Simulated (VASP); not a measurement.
# ZnB6: single point with PBE

The system is ZnB6.

```
Zn B
1.0
     4.13096    0.00000    0.00000
     0.00000    4.13096    0.00000
     0.00000    0.00000    4.13096
Zn B
1 6
Cartesian
  0.0000 0.0000 0.0000
  0.8216 2.0655 2.0655
  2.0655 0.8216 2.0655
  3.3094 2.0655 2.0655
  2.0655 3.3094 2.0655
  2.0655 2.0655 0.8216
  2.0655 2.0655 3.3094
```

The cell was generated, and may not be a known phase.

```yaml
Program: VASP 6.6.1
Task: single point
Functional: PBE
Potentials_or_basis: VASP PAW PBE potentials, release 64 (Zn, B)
Cutoff: 500 eV
k_mesh: 4 × 4 × 4
Occupations: gaussian, width 0.1 eV
Spin: no spin polarisation
```

| Quantity | Value |
| --- | --- |
| Pressure | 0.1 GPa |
| Largest force | 0.016 eV/Å |
| Band gap on the k mesh | zero (bands 15 and 16 overlap by 1.29 eV) |

Forces on the atoms (eV/Å):
```
Zn   0.000  0.000  0.000
B   -0.016  0.000  0.000
B    0.000 -0.016  0.000
B    0.016  0.000  0.000
B    0.000  0.016  0.000
B    0.000  0.000 -0.016
B    0.000  0.000  0.016
```

Levels at points of the mesh, in eV from the Fermi level:
```tsv
k point	band 11	band 12	band 13	band 14	band 15	band 16	band 17	band 18	band 19	band 20
(0.00, 0.00, 0.00)	-4.50	-4.50	0.61	0.62	0.62	0.62	3.46	3.46	3.46	5.32
(0.50, 0.00, 0.00)	-4.42	-2.12	-2.12	-1.40	-0.34	0.70	2.06	5.27	5.27	5.64
(0.50, 0.50, 0.00)	-4.76	-1.58	-1.58	-1.07	-1.07	1.61	2.72	2.72	4.94	7.87
(0.50, 0.50, 0.50)	-4.35	-4.35	-1.61	-0.67	-0.67	-0.67	6.70	7.27	7.27	7.27
```

Wall time 16 s on 1 thread of Intel Xeon 8481C (shared host), peak memory 0.17 GiB.

Caveat: the k points lie up to 0.38 Å⁻¹ apart, too coarse for converged energies and pressures of a metal.
